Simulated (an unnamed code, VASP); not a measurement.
# One calculation of Al, two programs

File INCAR:

```
PREC = Accurate ; ENCUT = 520
EDIFF = 1E-7 ; ISMEAR = 0
SIGMA = 0.15 ; LREAL = False
LASPH = True ; NELM = 80
ALGO = Fast ; ISIF = 2
LWAVE = False ; LCHARG = False
GGA = PS ; NBANDS = 8
```

The input KPOINTS:

```
regular mesh
0
Gamma
  20 20 20
```

Contents of POSCAR:

```
Al
1.0
   -1.5912186900      1.5932077134      1.5932077134
    1.5912186900     -1.5892296666      1.5892296666
    1.5912186900      1.5892296666     -1.5892296666
Al
1
Direct
    0.0000000000      0.0000000000      0.0000000000
```

Input for the unnamed code:

```yaml
crystal:
  lattice:
    - [-1.59121869, 1.5932077134, 1.5932077134]
    - [1.59121869, -1.5892296666, 1.5892296666]
    - [1.59121869, 1.5892296666, -1.5892296666]
  atoms:
    - { symbol: Al, position: [0.0, 0.0, 0.0] }
basis:
  ecutwfc: 420
kpoints:
  mp_grid: { grid: [20, 20, 20] }
hamiltonian:
  xc: pbesol
scf:
  occupations: { method: gaussian, width: 0.15 }
output:
  forces: true
  stress: true
  eigenvalues: true
```

Change from the starting cell: strain +0.0025 x Voigt [0, 0, 0, 1, 0, 0], atoms carried along.

Alike in both runs: task single point; functional PBEsol; k mesh 20 × 20 × 20; occupations gaussian, width 0.15 eV; no spin polarisation.

```csv
,VASP,unnamed code
version,VASP 6.6.1,unnamed code
potentials or method,"VASP PAW PBE potentials, release 64 (Al)","scalar-relativistic, plane waves, PAW"
plane-wave cutoff (eV),520,420
valence electrons in the cell,3,3
```

|  | VASP | unnamed code | unnamed code less VASP |
| --- | --- | --- | --- |
| gap on the k mesh at the Fermi level (eV) | none | none | - |
| pressure (GPa) | 2.3 | 2.2 | -0.07 |
| traceless stress, the component that is largest in VASP (GPa) | -0.10 | -0.10 | +0.001 |

VASP's potentials were made for PBE, not for PBEsol. A gap of «none» marks a metal or a gap that the smearing closes. With one functional, cell and mesh, what is left measures potentials, basis and numerics.

Time and hardware:

|  | unnamed code | VASP |
| --- | --- | --- |
| wall time | 4.5 s | not given |
| run on | 1 thread | 1 core |
| processor | Intel Xeon Platinum 8488C (Sapphire Rapids) | Intel Xeon Platinum 8259CL (Skylake/Cascade Lake) |
| launch command | `dft run input.yaml --threads 1 --pin off --max-ram 2560MiB --backend cpu --events-out ev --progress --plain --runs-dir out` | `mpirun -np 1 vasp_std > vasp.out` |

Each time is that of a single run on a shared host, so it is rough. A time includes anything else that the run computed. The unnamed code was a development build.
